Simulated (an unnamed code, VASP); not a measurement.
## AgAs2: VASP beside the unnamed code

```
Ag As
1.0
    -1.83277    1.83277    4.54792
     1.83277   -1.83277    4.54792
     1.83277    1.83277   -4.54792
Ag As
1 2
Direct
  0.00000 0.00000 0.00000
  0.69861 0.69861 0.00000
  0.30139 0.30139 0.00000
```

Alike in both runs: functional PBE; k mesh 6 × 6 × 6; occupations gaussian, width 0.1 eV; no spin polarisation.

The unnamed code relaxed the structure, and its values are those at the end. VASP's run is a single point on that final structure, the one shown.

|  | VASP | unnamed code |
| --- | --- | --- |
| version | VASP 6.6.1 | unnamed code |
| potentials or method | VASP PAW PBE potentials, release 64 (Ag, As) | scalar-relativistic, plane waves, PAW |
| plane-wave cutoff (eV) | 520 | 420 |
| valence electrons in the cell | 21 | 49 |

|  | VASP | unnamed code | unnamed code less VASP |
| --- | --- | --- | --- |
| gap on the k mesh at the Fermi level (eV) | none | none | - |
| pressure (GPa) | 0.1 | 0.1 | -0.08 |
| rms of the force components (eV/Å) | 0.015 | 0.009 | -0.0060 |

A gap of «none» marks a metal or a gap that the smearing closes. VASP's potentials hold 21 valence electrons a cell and the unnamed code's 49, so a difference there can come from the potentials and not from the codes.

The k mesh is coarse, so the values compare programs but aren't converged.

How long it took:

- unnamed code: 8.6 s of wall time on 1 thread of an Intel Xeon 6975P-C (Granite Rapids), started by `dft run input.yaml --threads 1 --pin off --max-ram 2560MiB --backend cpu --events-out ev --progress --plain --runs-dir out`.

Each time is that of a single run on a host shared with other jobs, which can slow it. The unnamed code's time covers its whole relaxation, of 6 steps. The unnamed code was a development build. These times show the scale of the cost.
